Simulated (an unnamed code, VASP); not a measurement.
ZnO in VASP and in the unnamed code

The input INCAR:

```
ALGO = Normal
EDIFF = 1E-6
ENCUT = 1340
GGA = PE
GGA_COMPAT = F
ISIF = 2
ISMEAR = -1
LASPH = T
LCHARG = F
LREAL = F
LWAVE = F
NBANDS = 26
NELM = 120
PREC = Accurate
SIGMA = 0.02
```

The input KPOINTS:

```
k-points
0
Gamma
  12 12 6
```

Contents of POSCAR:

```
ZnO
1.0
    3.3162243829      0.0000000000      0.0000000000
   -1.6581121915      2.8018873759      0.0000000000
    0.0000000000      0.0000000000      5.2109518227
Zn O
2 2
Direct
    0.3320297847      0.6640595694     -0.0038562075
    0.6679702153      0.3359404306      0.4961437925
    0.3306176637      0.6612353273      0.3788562075
    0.6693823363      0.3387646727      0.8788562075
```

Input for the unnamed code:

```yaml
crystal:
  lattice:
    - [3.3162243829, 0.0, 0.0]
    - [-1.6581121915, 2.8018873759, 0.0]
    - [0.0, 0.0, 5.2109518227]
  atoms:
    - { symbol: Zn, position: [0.3320297847, 0.6640595694, -0.0038562075] }
    - { symbol: Zn, position: [0.6679702153, 0.3359404306, 0.4961437925] }
    - { symbol: O, position: [0.3306176637, 0.6612353273, 0.3788562075] }
    - { symbol: O, position: [0.6693823363, 0.3387646727, 0.8788562075] }
kpoints:
  mp_grid: { grid: [12, 12, 6] }
  band_path:
    path:
      - [0.0, 0.0, 0.0]
      - [0.5, 0.0, 0.0]
      - [0.3333333333, 0.3333333333, 0.0]
      - [0.0, 0.0, 0.5]
      - [0.5, 0.0, 0.5]
      - [0.3333333333, 0.3333333333, 0.5]
    npoints: 1
hamiltonian:
  xc: pbe
scf:
  occupations: { method: fermi_dirac, width: 0.02 }
  n_extra_bands: 5
output:
  forces: true
  stress: true
  eigenvalues: true
```

Change from the starting cell: uniaxial_x strain +2.5%.

Alike in both runs: task single point; functional PBE; k mesh 12 × 12 × 6; occupations fermi-dirac, width 0.02 eV; no spin polarisation.

|  | VASP | unnamed code |
| --- | --- | --- |
| version | VASP 6.6.1 | unnamed code |
| potentials or method | VASP PAW PBE potentials, release 64 (Zn, O_h) | plane waves, PAW |
| plane-wave cutoff (eV) | 1340 | 420 |
| valence electrons in the cell | 36 | 36 |

```csv
,VASP,unnamed code,unnamed code less VASP
gap on the k mesh at the Fermi level (eV),0.75,0.76,+0.013
pressure (GPa),3.2,2.4,-0.82
"traceless stress, the component that is largest in VASP (GPa)",-1.49,-1.50,-0.014
rms of the force components (eV/Å),0.007,0.006,-0.0019
```

Atom by atom the forces differ by 0.002 eV/Å (rms over components). The functional is the same, so the differences come from potentials, cutoffs and numerics.
